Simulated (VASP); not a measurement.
## Rb2PdC2: single point with r2SCAN

The system is Rb2PdC2.

```
Rb Pd C
1.0
     5.30933    0.00000    0.00000
    -2.65466    4.59801    0.00000
     0.00000    0.00000    5.25729
Rb Pd C
2 1 2
Direct
  0.33333 0.66667 0.28389
  0.66667 0.33333 0.71611
  0.00000 0.00000 0.00000
  0.00000 0.00000 0.38013
  0.00000 0.00000 0.61987
```

- Program: VASP 6.6.1
- Task: single point
- Functional: r2SCAN
- Potentials or basis: VASP PAW PBE potentials, release 64 (Rb_sv, Pd_sv_GW, C)
- Cutoff: 770 eV
- k mesh: 6 × 6 × 6
- Occupations: gaussian, width 0.02 eV
- Spin: no spin polarisation
- Dipole correction: no
- Further INCAR settings: ALGO = Normal; EDIFF = 1e-06; NBANDS = 30

* Pressure: 0.9 GPa
* Largest force: 0.158 eV/Å
* Band gap on the k mesh: 1.76 eV

Forces in eV/Å, atoms in the order of the input:
```
Rb   0.000  0.000  0.001
Rb   0.000  0.000 -0.001
Pd   0.000  0.000  0.000
C    0.000  0.000 -0.158
C    0.000  0.000  0.158
```

Stress tensor (GPa, compression positive):
```
0.84 0.00 0.00
0.00 0.84 0.00
0.00 0.00 0.95
```

Levels at points of the mesh, in eV from the valence-band top:
```
           k point  band 20  band 21  band 22  band 23  band 24  band 25
(0.00, 0.00, 0.00)    -1.36    -1.23    -1.23     3.96     4.12     5.37
(0.50, 0.00, 0.00)    -1.30    -1.19    -0.51     2.58     3.46     4.61
(0.00, 0.00, 0.50)    -1.19    -0.02    -0.02     2.56     2.56     4.17
(0.50, 0.00, 0.50)    -0.83    -0.02     0.00     1.76     3.03     4.98
```

It took 7.1 min on 1 thread of Intel(R) Xeon(R) 6975P-C (Granite Rapids) (shared host), peak memory 0.55 GiB.

Caveat: the PAW data sets were made with another functional, which shifts forces and pressure a little. A k mesh can miss the band edges.
